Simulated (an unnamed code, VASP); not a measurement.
**Two plane-wave programs on Fe**

```
Fe
1.0
    -1.37460    1.37460    1.37460
     1.37460   -1.37460    1.37460
     1.37460    1.37460   -1.37460
Fe
1
Direct
  0.00000 0.00000 0.00000
```

Alike in both runs: task single point; functional LDA; k mesh 16 × 16 × 16; occupations fermi-dirac, width 0.2 eV; collinear spin.

```csv
,VASP,unnamed code
version,VASP 6.6.1,unnamed code
potentials or method,"VASP PAW LDA potentials, release 64 (Fe_sv), cutoff 600 eV","plane waves (420 eV) with PAW, scalar-relativistic"
valence electrons in the cell,16,16
```

The unnamed code gave:

| Property | Result |
| --- | --- |
| pressure (GPa) | -0.1 |
| net moment per atom (μB) | 1.89 |
| size of the moment on the site where the two differ most (μB) | 1.89 |

Problem. Which values does VASP return?

Solution. Pressure (GPa): -4.8; net moment per atom (μB): 1.83; size of the moment on the site where the two differ most (μB): 1.79.

LDA's correlation is that of Perdew and Zunger in VASP and of Perdew and Wang (1992) in the unnamed code. Site moments also hang on the region over which each program counts them. One of these differences is far larger than is usual between the two programs; its cause wasn't traced.

Time and hardware:

|  | VASP | unnamed code |
| --- | --- | --- |
| wall time | not given | 2.4 s |
| run on | 1 core | 2 threads |
| processor | Intel Xeon Platinum 8259CL (Skylake/Cascade Lake) | Arm Neoverse V1 |
| launch command | `mpirun -np 1 vasp_std > vasp.out` | `dft run input.yaml --threads 2 --pin off --max-ram 5120MiB --backend cpu --events-out ev --progress --plain --runs-dir out` |

Each run was timed once on a host shared with other jobs, which can slow it. A run may also have computed things that aren't shown. The unnamed code was a development build.
